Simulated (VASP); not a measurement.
CoCN, 3 atoms in the cell. It takes space group R3m (No. 160, trigonal). Conventional cell: a = 2.804 Å, b = 2.804 Å, c = 10.821 Å, α = 90.00°, β = 90.00°, γ = 120.00°. Within 2.6 Å of Co (site symmetry 3m) lie 3 N at 1.99 Å and 3 C at 2.00 Å. Within 1.7 Å of C (site symmetry 3m) lie 1 N at 1.27 Å. Within 1.7 Å of N (site symmetry 3m) lie 1 C at 1.27 Å. 

- Program: VASP 6.6.1
- Task: single point
- Functional: PBE
- Potentials or basis: VASP PAW PBE potentials, release 64 (Co, C, N)
- Cutoff: 520 eV
- k mesh: 5 × 5 × 5
- Occupations: gaussian, width 0.1 eV
- Spin: no spin polarisation
- Dipole correction: no
- k mesh for the DOS: 8 × 8 × 8
- Occupations for the DOS: tetrahedron
- Further INCAR settings: ALGO = Normal; EDIFF = 1e-06

Potentials or basis: VASP PAW PBE potentials, release 64 (Co, C, N).

Launch:

```sh
$ cat potpaw_PBE.64/Co/POTCAR potpaw_PBE.64/C/POTCAR potpaw_PBE.64/N/POTCAR > POTCAR
$ cp INCAR.step1 INCAR
$ cp KPOINTS.step1 KPOINTS
$ mpirun -np 1 vasp_std > vasp.out
$ cp INCAR.step2 INCAR
$ cp KPOINTS.step2 KPOINTS
$ mpirun -np 1 vasp_std > vasp.out
```

Hardware: 1 thread of Intel Xeon 8481C (shared host).

Problem. Estimate the wall time of this run.

Solution. Run time: 37 s on 1 thread of Intel Xeon 8481C, on a shared host, peak memory 0.17 GiB. Counts: k points 65.
